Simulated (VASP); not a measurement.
# MgGa2O2 (P3m1) in VASP: single point with PBE

Aim: the single point of MgGa2O2 with PBE.

All numbers are computed with VASP 6.6.1; they aren't measurements. Logs are shortened: lines on timing, memory, paths and dates and some standing lists are left out, and cuts for length are marked.

## Step 1: The cell of the first run

Symmetry: P3m1, No. 156, trigonal system. The conventional cell has a = 3.448 Å, b = 3.448 Å, c = 8.012 Å, α = 90.00°, β = 90.00°, γ = 120.00°. Mg (site symmetry 3m) has 1 O at 1.99 Å within 2.6 Å. Ga (site symmetry 3m) has 1 O at 1.77 Å within 2.3 Å. Ga (site symmetry 3m) has 4 O at 1.76 to 2.07 Å within 2.3 Å. O (site symmetry 3m) has 1 Mg at 1.99 Å and 3 Ga at 2.07 Å within 2.6 Å. Within 2.3 Å of O (site symmetry 3m) lie 2 Ga at 1.76 to 1.77 Å.

The cell was generated, and may not be a known phase.

## Step 2: Single point, PBE

INCAR reads:

```
SYSTEM = MgGa2O2
  PREC = Accurate
  ENCUT = 600
  EDIFF = 1E-6
  ISMEAR = 0
  SIGMA = 0.15
  LREAL = .FALSE.
  LASPH = .TRUE.
  NELM = 120
  ALGO = Normal
  ISIF = 2
  LWAVE = .FALSE.
  LCHARG = .FALSE.
  GGA = PE
  NBANDS = 28
  GGA_COMPAT = .FALSE.
```

KPOINTS reads:

```
regular mesh
0
G
  4 4 2
  0 0 0
```

POSCAR reads:

```
MgGa2O2
1.0
    3.4480635621      0.0000000027      0.0000000000
   -1.7240317834      2.9861106373      0.0000000000
    0.0000000000      0.0000000000      8.0122554279
Mg Ga O
1 2 2
Direct
    0.3333333333      0.6666666667      0.6899948660
    0.0000000000      0.0000000000      0.4505600958
    0.0000000000      0.0000000000      1.0097560136
    0.3333333333      0.6666666667      0.9384541822
    0.0000000000      0.0000000000      0.2299755823
```

Potentials or basis: VASP PAW PBE potentials, release 64 (Mg, Ga_d, O).

On the command line:

```sh
> cat potpaw_PBE.64/Mg/POTCAR potpaw_PBE.64/Ga_d/POTCAR potpaw_PBE.64/O/POTCAR > POTCAR
> mpirun -np 1 vasp_std > vasp.out
```

OUTCAR:

```text
SYSTEM = MgGa2O2
   PREC = Accurate
   ENCUT = 600
   EDIFF = 1E-6
   ISMEAR = 0
   LREAL = .FALSE.
   LASPH = .TRUE.
   NELM = 120
   ISIF = 2
   GGA = PE

 ion  position               nearest neighbor table
   1  0.333  0.667  0.690-   4 1.99   2 2.76   2 2.76   2 2.76   3 3.24   3 3.24   3 3.24
   2  0.000  0.000  0.451-   5 1.77   1 2.76   1 2.76   1 2.76
   3  0.000  0.000  0.010-   5 1.76   4 2.07   4 2.07   4 2.07   1 3.24   1 3.24   1 3.24
   4  0.333  0.667  0.938-   1 1.99   3 2.07   3 2.07   3 2.07
   5  0.000  0.000  0.230-   3 1.76   2 1.77

  LATTYP: Found a hexagonal cell.
 ALAT       =     3.4480635621
 C/A-ratio  =     2.3236971371

  Lattice vectors:

 A1 = (   3.4480635621,   0.0000000027,   0.0000000000)
 A2 = (  -1.7240317834,   2.9861106373,   0.0000000000)
 A3 = (   0.0000000000,   0.0000000000,   8.0122554279)

Analysis of symmetry for initial positions (statically):
=====================================================================
 Subroutine PRICEL returns:
 Original cell was already a primitive cell.

 Routine SETGRP: Setting up the symmetry group for a
 hexagonal supercell.

 Subroutine GETGRP returns: Found  6 space group operations
 (whereof  6 operations were pure point group operations)
 out of a pool of 24 trial point group operations.

The static configuration has the point symmetry C_3v.

Analysis of symmetry for dynamics (positions and initial velocities):
=====================================================================
 Subroutine PRICEL returns:
 Original cell was already a primitive cell.

 Routine SETGRP: Setting up the symmetry group for a
 hexagonal supercell.

 Subroutine GETGRP returns: Found  6 space group operations
 (whereof  6 operations were pure point group operations)
 out of a pool of 24 trial point group operations.

The dynamic configuration has the point symmetry C_3v.

 Subroutine INISYM returns: Found  6 space group operations
 (whereof  6 operations are pure point group operations),
 and found     1 'primitive' translations

----------------------------------------------------------------------------------------

                                     Primitive cell

  volume of cell :      82.4966

  direct lattice vectors                    reciprocal lattice vectors
     3.448063562  0.000000003  0.000000000     0.290017855  0.167441887  0.000000000
    -1.724031783  2.986110637  0.000000000    -0.000000000  0.334883774  0.000000000
     0.000000000  0.000000000  8.012255428     0.000000000  0.000000000  0.124808802

  length of vectors
     3.448063562  3.448063562  8.012255428     0.334883774  0.334883774  0.124808802

  position of ions in fractional coordinates (direct lattice)
     0.333333333  0.666666667  0.689994866
     0.000000000  0.000000000  0.450560096
     0.000000000  0.000000000  0.009756014
     0.333333333  0.666666667  0.938454182
     0.000000000  0.000000000  0.229975582

  ion indices of the primitive-cell ions
   primitive index   ion index
                 1           1
                 2           2
                 3           3
                 4           4
                 5           5

----------------------------------------------------------------------------------------

 KPOINTS: regular mesh

Automatic generation of k-mesh.
 Grid dimensions read from file:
 generate k-points for:    4    4    2

 Generating k-lattice:

  Cartesian coordinates                     Fractional coordinates (reciprocal lattice)
     0.072504464  0.041860472  0.000000000     0.250000000  0.000000000  0.000000000
    -0.000000000  0.083720943  0.000000000    -0.000000000  0.250000000  0.000000000
     0.000000000  0.000000000  0.062404401     0.000000000  0.000000000  0.500000000

  Length of vectors
     0.083720943  0.083720943  0.062404401

  Shift w.r.t. Gamma in fractional coordinates (k-lattice)
     0.000000000  0.000000000  0.000000000

 Subroutine IBZKPT returns following result:
 ===========================================

 Found      8 irreducible k-points:

 Following reciprocal coordinates:
            Coordinates               Weight
  0.000000  0.000000  0.000000      1.000000
  0.250000  0.000000  0.000000      6.000000
  0.500000  0.000000  0.000000      3.000000
  0.250000  0.250000  0.000000      6.000000
  0.000000  0.000000  0.500000      1.000000
  0.250000  0.000000  0.500000      6.000000
  0.500000  0.000000  0.500000      3.000000
  0.250000  0.250000  0.500000      6.000000
   k-points           NKPTS =      8   k-points in BZ     NKDIM =      8   number of bands    NBANDS=     28
   number of dos      NEDOS =    301   number of ions     NIONS =      5
   total plane-waves  NPLWV =  50176
   dimension x,y,z NGX =    28 NGY =   28 NGZ =   64
   dimension x,y,z NGXF=    56 NGYF=   56 NGZF=  128
   ions per type =               1   2   2
   NGX,Y,Z   is equivalent  to a cutoff of  13.50, 13.50, 13.28 a.u.
   NGXF,Y,Z  is equivalent  to a cutoff of  27.00, 27.00, 26.56 a.u.
 SYSTEM =  MgGa2O2
   PREC   = accura    normal or accurate (medium, high low for compatibility)
   ISTART =      0    job   : 0-new  1-cont  2-samecut
   ICHARG =      2    charge: 1-file 2-atom 10-const
   ISPIN  =      1    spin polarized calculation?
   LNONCOLLINEAR =      F non collinear calculations
   LSORBIT =      F    spin-orbit coupling
   LASPH  =      T    aspherical Exc in radial PAW
   ENCUT  =  600.0 eV  44.10 Ry    6.64 a.u.   6.89  6.89 16.00*2*pi/ulx,y,z
   NELM   =    120;   NELMIN=  2; NELMDL= -5     # of ELM steps
   EDIFF  = 0.1E-05   stopping-criterion for ELM
   LREAL  =      F    real-space projection
   EDIFFG = 0.1E-04   stopping-criterion for IOM
   NSW    =      0    number of steps for IOM
   IBRION =     -1    ionic relax: 0-MD 1-quasi-New 2-CG
   NFREE  =      0    steps in history (QN), initial steepest desc. (CG)
   ISIF   =      2    stress and relaxation
   ISYM   =      2    0-nonsym 1-usesym 2-fastsym
   POTIM  = 0.5000    time-step for ionic-motion
   TEBEG  =    0.0;   TEEND  =   0.0 temperature during run
   PSTRESS=    0.0 pullay stress
   NELECT =      40.0000    total number of electrons
   NUPDOWN=      -1.0000    fix difference up-down
   EMIN   =  10.00;   EMAX   =-10.00  energy-range for DOS
   EFERMI =   0.00;   METHOD = LEGACY
   ISMEAR =     0;   SIGMA  =   0.15  broadening in eV -4-tet -1-fermi 0-gaus
   EFERMI_NEDOS =   21; number of points for ismear=-14 and -15
   IALGO  =     38    algorithm
   IMIX   =      4    mixing-type and parameters
     AMIX     =   0.40;   BMIX     =  1.00
     AMIX_MAG =   1.60;   BMIX_MAG =  1.00
  volume/ion in A,a.u.               =      16.50       111.34
  Fermi-wavevector in a.u.,A,eV,Ry     =   1.286124  2.430422 22.505601  1.654115
  Thomas-Fermi vector in A             =   2.418217
   LORBIT       =      0    0 simple, 1 ext, 2 COOP (PROOUT), +10 PAW based schemes
   GGA     = PE    functional components
   LHFCALC =     F    Hartree Fock is set to
   AEXX    =    0.0000 exact exchange contribution
   IVDW    =     0    specifies the selected vdW correction
   LEPSILON=     F    determine dielectric tensor
   LRPA    =     F    only Hartree local field effects (RPA)
 non-spin polarized calculation
 Gauss-broadening in eV      SIGMA  =   0.15
  energy-cutoff  :      600.00
  volume of cell :       82.50
 maximum number of plane-waves:      2772
 NGX is ok and might be reduce to    28
   NGX = 13   NGY = 13   NGZ = 33

 number of electron      40.0000013 magnetization

 Free energy of the ion-electron system (eV)
  ---------------------------------------------------
  ext. energy  EPLUGINS =         0.00000000
  ---------------------------------------------------
  free energy    TOTEN  =       -22.09981766 eV

  energy without entropy =      -22.09867867  energy(sigma->0) =      -22.09924816

 E-fermi :   3.5971     XC(G=0):  -9.6456

 val. band max:        3.3239511318   @ k =   0.2500   0.2500   0.0000
 cond. band min:       3.7919677475   @ k =   0.0000   0.0000   0.0000
 fundamental gap:      0.4680166157
 Fermi energy:         3.5971451203

 k-point     1 :       0.0000    0.0000    0.0000
  band No.  band energies     occupation
      1     -16.6947      2.00000
      2     -15.4089      2.00000
      3     -11.9256      2.00000
      4     -11.9256      2.00000
      5     -11.7302      2.00000
      6     -11.7142      2.00000
[... 20 lines left out ...]
     27      10.7761      0.00000
     28      13.5375      0.00000

 k-point     2 :       0.2500    0.0000    0.0000
  band No.  band energies     occupation
      1     -16.5287      2.00000
      2     -15.3461      2.00000
      3     -11.8677      2.00000
      4     -11.8504      2.00000
      5     -11.7583      2.00000
      6     -11.7195      2.00000
[... 20 lines left out ...]
     27      11.3514      0.00000
     28      11.6309      0.00000

 k-point     3 :       0.5000    0.0000    0.0000
  band No.  band energies     occupation
      1     -16.3614      2.00000
      2     -15.2821      2.00000
      3     -11.8112      2.00000
      4     -11.8048      2.00000
      5     -11.7429      2.00000
      6     -11.7217      2.00000
[... 20 lines left out ...]
     27      11.7024      0.00000
     28      12.1733      0.00000

 k-point     4 :       0.2500    0.2500    0.0000
  band No.  band energies     occupation
      1     -16.3633      2.00000
      2     -15.2821      2.00000
      3     -11.8308      2.00000
      4     -11.7765      2.00000
      5     -11.7607      2.00000
      6     -11.7325      2.00000
[... 20 lines left out ...]
     27      11.0436      0.00000
     28      12.2821      0.00000

 k-point     5 :       0.0000    0.0000    0.5000
  band No.  band energies     occupation
      1     -16.6936      2.00000
      2     -15.4099      2.00000
      3     -11.9256      2.00000
      4     -11.9256      2.00000
      5     -11.7401      2.00000
      6     -11.7142      2.00000
[... 20 lines left out ...]
     27      11.9641      0.00000
     28      13.1429      0.00000

 k-point     6 :       0.2500    0.0000    0.5000
  band No.  band energies     occupation
      1     -16.5281      2.00000
      2     -15.3464      2.00000
      3     -11.8677      2.00000
      4     -11.8506      2.00000
      5     -11.7609      2.00000
      6     -11.7195      2.00000
[... 20 lines left out ...]
     27      11.5424      0.00000
     28      11.8748      0.00000

 k-point     7 :       0.5000    0.0000    0.5000
  band No.  band energies     occupation
      1     -16.3613      2.00000
      2     -15.2816      2.00000
      3     -11.8111      2.00000
      4     -11.8054      2.00000
      5     -11.7463      2.00000
      6     -11.7216      2.00000
[... 20 lines left out ...]
     27      10.2718      0.00000
     28      12.2351      0.00000

 k-point     8 :       0.2500    0.2500    0.5000
  band No.  band energies     occupation
      1     -16.3632      2.00000
      2     -15.2817      2.00000
      3     -11.8309      2.00000
      4     -11.7763      2.00000
      5     -11.7637      2.00000
      6     -11.7331      2.00000
[... 20 lines left out ...]
     27      10.1206      0.00000
     28      11.5106      0.00000

------------------------ aborting loop because EDIFF is reached ----------------------------------------

  FORCE on cell =-STRESS in cart. coord.  units (eV):
  Direction    XX          YY          ZZ          XY          YZ          ZX
  --------------------------------------------------------------------------------------
  -------------------------------------------------------------------------------------
  Total        0.0140004      0.0140004      0.2804028     -0.0000000      0.0000000     -0.0000000
  in kB        0.2719041      0.2719041      5.4457408     -0.0000000      0.0000000     -0.0000000
  external PRESSURE =       1.9965163 kB  Pullay stress =       0.0000000 kB

 VOLUME and BASIS-vectors are now :
 -----------------------------------------------------------------------------
  energy-cutoff  :      600.00
  volume of cell :       82.50
      direct lattice vectors                 reciprocal lattice vectors
     3.448063562  0.000000003  0.000000000     0.290017855  0.167441887  0.000000000
    -1.724031783  2.986110637  0.000000000    -0.000000000  0.334883774  0.000000000
     0.000000000  0.000000000  8.012255428     0.000000000  0.000000000  0.124808802

 POSITION                                       TOTAL-FORCE (eV/Angst)
 -----------------------------------------------------------------------------------
     -0.00000      1.99074      5.52842         0.000000      0.000000     -0.020775
      0.00000      0.00000      3.61000         0.000000      0.000000     -0.034598
      0.00000      0.00000      0.07817         0.000000     -0.000000      0.042655
     -0.00000      1.99074      7.51913        -0.000000      0.000000      0.005404
      0.00000      0.00000      1.84262         0.000000      0.000000      0.007314
 -----------------------------------------------------------------------------------
    total drift:                                0.000001     -0.000000     -0.000819

  FREE ENERGIE OF THE ION-ELECTRON SYSTEM (eV)
  ---------------------------------------------------
  free  energy   TOTEN  =       -22.0998176560 eV

  energy  without entropy=      -22.0986786673  energy(sigma->0) =      -22.09924816
```

Run time: 52 s. Hardware: 1 thread of Intel Xeon 8481C, shared host; peak memory 0.22 GiB.

What came out:

```yaml
Free_energy: -22.0998 eV
Pressure: 0.2 GPa
Largest_force: 0.043 eV/Å
Band_gap_on_the_k_mesh: 0.47 eV (least direct gap 0.93 eV)
```

Forces in eV/Å, atoms in the order of the input:
```
Mg   0.000  0.000 -0.021
Ga   0.000  0.000 -0.035
Ga   0.000  0.000  0.043
O    0.000  0.000  0.005
O    0.000  0.000  0.007
```

Caveat: the k points lie up to 0.53 Å⁻¹ apart.
